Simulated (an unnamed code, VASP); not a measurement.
**Two plane-wave programs on TePb**

```
Te Pb
1.0
     0.00000    3.26786    3.26786
     3.26786    0.00000    3.26786
     3.26786    3.26786    0.00000
Te Pb
1 1
Direct
  0.50000 0.50000 0.50000
  0.00000 0.00000 0.00000
```

Alike in both runs: task single point; functional LDA; k mesh 8 × 8 × 8; no spin polarisation.

|  | VASP | unnamed code |
| --- | --- | --- |
| version | VASP 6.6.1 | unnamed code |
| potentials or method | VASP PAW LDA potentials, release 64 (Te, Pb_d) | plane waves, PAW |
| plane-wave cutoff (eV) | 520 | 420 |
| occupations | gaussian, width 0.01 eV | fixed |
| valence electrons in the cell | 20 | 30 |

VASP gave:

| Quantity | Value |
| --- | --- |
| gap on the k mesh at the Fermi level (eV) | 0.70 |
| pressure (GPa) | -2.9 |

Task: What did the unnamed code give for the same quantities?

Result: gap on the k mesh at the Fermi level (eV): 0.71; pressure (GPa): -3.0.

LDA's correlation is that of Perdew and Zunger in VASP and of Perdew and Wang (1992) in the unnamed code. VASP's potentials hold 20 valence electrons a cell and the unnamed code's 30, so a difference there can come from the potentials and not from the codes.

Spin-orbit coupling is off throughout.

Run times:

- unnamed code: 1.4 s of wall time on 2 threads of an Intel Xeon Platinum 8375C (Ice Lake), started by `dft run input.yaml --threads 2 --pin off --max-ram 4608MiB --backend cpu --events-out ev --progress --plain --runs-dir out`.

Each run was timed once on a host shared with other jobs, which can slow it. A run may also have computed things that aren't shown. The unnamed code was a development build. These times show the scale of the cost.
